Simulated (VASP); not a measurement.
# BP in VASP: relaxation of the atoms with PBE+D3(BJ)

Aim: the relaxation of the atoms of BP with PBE+D3(BJ).

All numbers are computed with VASP 6.6.1; they aren't measurements. Logs are shortened: lines on timing, memory, paths and dates and some standing lists are left out, and cuts for length are marked.

### 1 The cell of the first run

The cell holds a slab with vacuum, 4 atoms: a = 3.206 Å, b = 3.206 Å, c = 17.500 Å, α = 90.00°, β = 90.00°, γ = 120.00°.

### 2 Relaxation of the atoms, PBE+D3(BJ) (layers slid over each other)

INCAR reads:

```
PREC = Accurate
ENCUT = 450
EDIFF = 1E-7
ISMEAR = 0
SIGMA = 0.05
LREAL = F
LASPH = T
NELM = 120
ALGO = Normal
ISIF = 2
LWAVE = F
LCHARG = F
LDIPOL = T
IDIPOL = 3
DIPOL = 0.5 0.5 0.364
GGA = PE
IVDW = 12
IBRION = 2
NSW = 40
EDIFFG = -0.003
GGA_COMPAT = F
NELMIN = 4
NELMDL = -8
```

KPOINTS reads:

```
regular mesh
0
Gamma
  9 9 1
```

POSCAR reads:

```
BP
1.0
    3.2059828993      0.0000000000      0.0000000000
   -1.6029914496      2.7764626349      0.0000000000
    0.0000000000      0.0000000000     17.5000000000
B P
2 2
Selective dynamics
Direct
    0.3333333333      0.6666666667      0.2570042587  F F T
    0.6666666667      1.3333333333      0.4701053389  F F T
    0.6666666667      0.3333333333      0.2571428571  F F F
    1.0000000000      1.0000000000      0.4699080994  F F T
```

Potentials or basis: VASP PAW PBE potentials, release 64 (B, P).

Command:

```
$ cat potpaw_PBE.64/B/POTCAR potpaw_PBE.64/P/POTCAR > POTCAR
$ mpirun -np 1 vasp_std > vasp.out
```

OUTCAR:

```text
PREC = Accurate
   ENCUT = 450
   EDIFF = 1E-7
   ISMEAR = 0
   LREAL = F
   LASPH = T
   NELM = 120
   ISIF = 2
   GGA = PE
   IVDW = 12
   IBRION = 2
   NSW = 40
   EDIFFG = -0.003
   NELMIN = 4
   NELMDL = -8
 IVDW          = 12

 ion  position               nearest neighbor table
   1  0.333  0.667  0.257-   3 1.85   3 1.85   3 1.85
   2  0.667  0.333  0.470-   4 1.85   4 1.85   4 1.85
   3  0.667  0.333  0.257-   1 1.85   1 1.85   1 1.85
   4  0.000  0.000  0.470-   2 1.85   2 1.85   2 1.85

  LATTYP: Found a hexagonal cell.
 ALAT       =     3.2059828993
 C/A-ratio  =     5.4585443995

  Lattice vectors:

 A1 = (   3.2059828993,   0.0000000000,   0.0000000000)
 A2 = (  -1.6029914496,   2.7764626349,   0.0000000000)
 A3 = (   0.0000000000,   0.0000000000,  17.5000000000)

Analysis of symmetry for initial positions (statically):
=====================================================================
 Subroutine PRICEL returns:
 Original cell was already a primitive cell.

 Routine SETGRP: Setting up the symmetry group for a
 hexagonal supercell.

 Subroutine GETGRP returns: Found  6 space group operations
 (whereof  6 operations were pure point group operations)
 out of a pool of 24 trial point group operations.

The static configuration has the point symmetry C_3v.

Analysis of symmetry for dynamics (positions and initial velocities):
=====================================================================
 Subroutine PRICEL returns:
 Original cell was already a primitive cell.

 Routine SETGRP: Setting up the symmetry group for a
 hexagonal supercell.

 Subroutine GETGRP returns: Found  6 space group operations
 (whereof  6 operations were pure point group operations)
 out of a pool of 24 trial point group operations.

The dynamic configuration has the point symmetry C_3v.

Analysis of constrained symmetry for selective dynamics:
=====================================================================
 Subroutine PRICEL returns:
 Original cell was already a primitive cell.

 Routine SETGRP: Setting up the symmetry group for a
 hexagonal supercell.

 Subroutine GETGRP returns: Found  6 space group operations
 (whereof  6 operations were pure point group operations)
 out of a pool of 24 trial point group operations.

The constrained configuration has the point symmetry C_3v.

 Subroutine INISYM returns: Found  6 space group operations
 (whereof  6 operations are pure point group operations),
 and found     1 'primitive' translations

----------------------------------------------------------------------------------------

                                     Primitive cell

  volume of cell :     155.7726

  direct lattice vectors                    reciprocal lattice vectors
     3.205982899  0.000000000  0.000000000     0.311916823  0.180085262  0.000000000
    -1.602991450  2.776462635  0.000000000     0.000000000  0.360170523  0.000000000
     0.000000000  0.000000000 17.500000000     0.000000000  0.000000000  0.057142857

  length of vectors
     3.205982899  3.205982899 17.500000000     0.360170523  0.360170523  0.057142857

  position of ions in fractional coordinates (direct lattice)
     0.333333333  0.666666667  0.257004259
     0.666666667  0.333333333  0.470105339
     0.666666667  0.333333333  0.257142857
     0.000000000  0.000000000  0.469908099

  ion indices of the primitive-cell ions
   primitive index   ion index
                 1           1
                 2           2
                 3           3
                 4           4

----------------------------------------------------------------------------------------

 KPOINTS: regular mesh

Automatic generation of k-mesh.
 Grid dimensions read from file:
 generate k-points for:    9    9    1

 Generating k-lattice:

  Cartesian coordinates                     Fractional coordinates (reciprocal lattice)
     0.034657425  0.020009474  0.000000000     0.111111111  0.000000000  0.000000000
     0.000000000  0.040018947  0.000000000     0.000000000  0.111111111  0.000000000
     0.000000000  0.000000000  0.057142857     0.000000000  0.000000000  1.000000000

  Length of vectors
     0.040018947  0.040018947  0.057142857

  Shift w.r.t. Gamma in fractional coordinates (k-lattice)
     0.000000000  0.000000000  0.000000000

 Subroutine IBZKPT returns following result:
 ===========================================

 Found     12 irreducible k-points:

 Following reciprocal coordinates:
            Coordinates               Weight
  0.000000  0.000000  0.000000      1.000000
  0.111111  0.000000  0.000000      6.000000
  0.222222  0.000000  0.000000      6.000000
  0.333333  0.000000  0.000000      6.000000
  0.444444  0.000000  0.000000      6.000000
  0.111111  0.111111  0.000000      6.000000
  0.222222  0.111111  0.000000     12.000000
  0.333333  0.111111  0.000000     12.000000
  0.444444  0.111111  0.000000      6.000000
  0.222222  0.222222  0.000000      6.000000
  0.333333  0.222222  0.000000     12.000000
  0.333333  0.333333  0.000000      2.000000
   k-points           NKPTS =     12   k-points in BZ     NKDIM =     12   number of bands    NBANDS=     12
   number of dos      NEDOS =    301   number of ions     NIONS =      4
   total plane-waves  NPLWV =  72576
   dimension x,y,z NGX =    24 NGY =   24 NGZ =  126
   dimension x,y,z NGXF=    48 NGYF=   48 NGZF=  252
   ions per type =               2   2
   NGX,Y,Z   is equivalent  to a cutoff of  12.45, 12.45, 11.97 a.u.
   NGXF,Y,Z  is equivalent  to a cutoff of  24.89, 24.89, 23.94 a.u.
 SYSTEM =  unknown system
   PREC   = accura    normal or accurate (medium, high low for compatibility)
   ISTART =      0    job   : 0-new  1-cont  2-samecut
   ICHARG =      2    charge: 1-file 2-atom 10-const
   ISPIN  =      1    spin polarized calculation?
   LNONCOLLINEAR =      F non collinear calculations
   LSORBIT =      F    spin-orbit coupling
   LASPH  =      T    aspherical Exc in radial PAW
   ENCUT  =  450.0 eV  33.07 Ry    5.75 a.u.   5.55  5.55 30.27*2*pi/ulx,y,z
   NELM   =    120;   NELMIN=  4; NELMDL= -8     # of ELM steps
   EDIFF  = 0.1E-06   stopping-criterion for ELM
   LREAL  =      F    real-space projection
   EDIFFG = -.3E-02   stopping-criterion for IOM
   NSW    =     40    number of steps for IOM
   IBRION =      2    ionic relax: 0-MD 1-quasi-New 2-CG
   NFREE  =      1    steps in history (QN), initial steepest desc. (CG)
   ISIF   =      2    stress and relaxation
   ISYM   =      2    0-nonsym 1-usesym 2-fastsym
   POTIM  = 0.5000    time-step for ionic-motion
   TEBEG  =    0.0;   TEEND  =   0.0 temperature during run
   PSTRESS=    0.0 pullay stress
   NELECT =      16.0000    total number of electrons
   NUPDOWN=      -1.0000    fix difference up-down
   EMIN   =  10.00;   EMAX   =-10.00  energy-range for DOS
   EFERMI =   0.00;   METHOD = LEGACY
   ISMEAR =     0;   SIGMA  =   0.05  broadening in eV -4-tet -1-fermi 0-gaus
   EFERMI_NEDOS =   21; number of points for ismear=-14 and -15
   IALGO  =     38    algorithm
   IMIX   =      4    mixing-type and parameters
     AMIX     =   0.40;   BMIX     =  1.00
     AMIX_MAG =   1.60;   BMIX_MAG =  1.00
  volume/ion in A,a.u.               =      38.94       262.80
  Fermi-wavevector in a.u.,A,eV,Ry     =   0.766686  1.448827  7.997615  0.587808
  Thomas-Fermi vector in A             =   1.867079
   LORBIT       =      0    0 simple, 1 ext, 2 COOP (PROOUT), +10 PAW based schemes
   GGA     = PE    functional components
   LHFCALC =     F    Hartree Fock is set to
   AEXX    =    0.0000 exact exchange contribution
   IVDW    =    12    specifies the selected vdW correction
   LEPSILON=     F    determine dielectric tensor
   LRPA    =     F    only Hartree local field effects (RPA)
 conjugate gradient relaxation of ions
 non-spin polarized calculation
 Gauss-broadening in eV      SIGMA  =   0.05
  energy-cutoff  :      450.00
  volume of cell :      155.77
 maximum number of plane-waves:      3423
 NGX is ok and might be reduce to    24
   NGX = 11   NGY = 11   NGZ = 61

 dipolmoment           0.000000      0.000000     -0.000003 electrons x Angstroem

--------------------------------------- Ionic step        1  -------------------------------------------

 number of electron      16.0000000 magnetization

 Free energy of the ion-electron system (eV)
  ---------------------------------------------------
  ext. energy  EPLUGINS =         0.00000000
  ---------------------------------------------------
  free energy    TOTEN  =       -24.32526558 eV

  energy without entropy =      -24.32526558  energy(sigma->0) =      -24.32526558

------------------------ aborting loop because EDIFF is reached ----------------------------------------

 Edisp (eV)   -0.69644

 E8    (eV) :    -0.2623
[... 111 lines left out ...]
  FREE ENERGIE OF THE ION-ELECTRON SYSTEM (eV)
  ---------------------------------------------------
  free  energy   TOTEN  =       -25.0220462192 eV

  energy  without entropy=      -25.0220462192  energy(sigma->0) =      -25.02204622

 vacuum level on the upper side and lower side of the slab       (xc-potential included)        -0.015        -0.192

[... ionic steps 4 to 14 ...]

--------------------------------------- Ionic step       15  -------------------------------------------

 number of electron      16.0000002 magnetization

------------------------ aborting loop because EDIFF is reached ----------------------------------------
[... 79 lines left out ...]
--------------------------------------- Ionic step       17  -------------------------------------------

 number of electron      16.0000002 magnetization

 dipolmoment           0.000000      0.000000      0.009122 electrons x Angstroem

 Free energy of the ion-electron system (eV)
  ---------------------------------------------------
  ext. energy  EPLUGINS =         0.00000000
  ---------------------------------------------------
  free energy    TOTEN  =       -24.30571723 eV

  energy without entropy =      -24.30571723  energy(sigma->0) =      -24.30571723

 E-fermi :  -1.2287     XC(G=0):  -4.3297

 val. band max:       -1.4401272665   @ k =   0.3333   0.3333   0.0000
 cond. band min:      -0.7058974903   @ k =   0.3333   0.3333   0.0000
 fundamental gap:      0.7342297762
 Fermi energy:        -1.2287455484

 k-point     1 :       0.0000    0.0000    0.0000
  band No.  band energies     occupation
      1     -15.3384      2.00000
      2     -15.0270      2.00000
      3      -6.3170      2.00000
      4      -4.9037      2.00000
      5      -3.1992      2.00000
      6      -3.1992      2.00000
      7      -3.0166      2.00000
      8      -3.0166      2.00000
      9       2.3595      0.00000
     10       3.1136      0.00000
     11       3.1136      0.00000
     12       3.1622      0.00000
[... 153 lines left out ...]
      1     -11.8313      2.00000
      2     -11.6322      2.00000
      3      -9.4722      2.00000
      4      -9.2983      2.00000
      5      -7.8405      2.00000
      6      -7.6567      2.00000
      7      -1.8438      2.00000
      8      -1.4401      2.00000
      9      -0.7059      0.00000
     10      -0.2169      0.00000
     11       4.7106      0.00000
     12       5.0839      0.00000

------------------------ aborting loop because EDIFF is reached ----------------------------------------

 vacuum level on the upper side and lower side of the slab       (xc-potential included)         0.068        -0.112

 Edisp (eV)   -0.72167

 E8    (eV) :    -0.2731

  FORCE on cell =-STRESS in cart. coord.  units (eV):
  Direction    XX          YY          ZZ          XY          YZ          ZX
  --------------------------------------------------------------------------------------
  -------------------------------------------------------------------------------------
  Total      -0.32950    -0.32950    -0.01745    -0.00000     0.00000     0.00000
  in kB      -3.38904    -3.38904    -0.17947    -0.00000     0.00000     0.00000
  external pressure =       -2.32 kB  Pullay stress =        0.00 kB
[... 19 lines left out ...]
  FREE ENERGIE OF THE ION-ELECTRON SYSTEM (eV)
  ---------------------------------------------------
  free  energy   TOTEN  =       -25.0273871899 eV

  energy  without entropy=      -25.0273871899  energy(sigma->0) =      -25.02738719

 reached required accuracy - stopping structural energy minimisation

 vacuum level on the upper side and lower side of the slab         3.766         3.581
```

It took 5.5 min on 1 thread of Intel Xeon 8481C, shared host; peak memory 0.26 GiB.

Results:

```
Free energy                : -25.0274 eV
Energy gained by relaxing  : 1.4 meV/atom
Ionic steps                : 17
Band gap on the k mesh     : 0.73 eV
Dispersion energy per atom : -0.180 eV
```

Step by step:
| step | energy change (eV) | largest force on free atoms (eV/Å) | pressure (GPa) |
| --- | --- | --- | --- |
| 1 | 0.0000 | 0.0426 | -0.28 |
| 2 | -0.0001 | 0.0390 | -0.28 |
| 3 | -0.0003 | 0.0282 | -0.28 |
| 4 | -0.0007 | 0.0454 | -0.28 |
| 5 | -0.0007 | 0.0875 | -0.28 |
| 6 | -0.0008 | 0.0665 | -0.28 |
| 7 | -0.0009 | 0.0656 | -0.28 |
| 8 | -0.0012 | 0.0627 | -0.28 |
| 9 | -0.0019 | 0.0571 | -0.27 |
| 10 | -0.0030 | 0.0457 | -0.27 |
| 11 | -0.0045 | 0.0440 | -0.26 |
| 12 | -0.0041 | 0.0769 | -0.23 |
| 13 | -0.0050 | 0.0579 | -0.25 |
| 14 | -0.0057 | 0.0078 | -0.23 |
| 15 | -0.0057 | 0.0041 | -0.23 |
| 16 | -0.0057 | 0.0038 | -0.23 |
| 17 | -0.0057 | 0.0021 | -0.23 |

Final structure:
```
B P
1.0
     3.20598    0.00000    0.00000
    -1.60299    2.77646    0.00000
     0.00000    0.00000   17.50000
B P
2 2
Direct
  0.33333 0.66667 0.25590
  0.66667 0.33333 0.45873
  0.66667 0.33333 0.25714
  0.00000 0.00000 0.45961
```

Caveat: the cell differs from its parent crystal (layers slid over each other); semilocal functionals underestimate gaps, and a narrow one can read as zero.
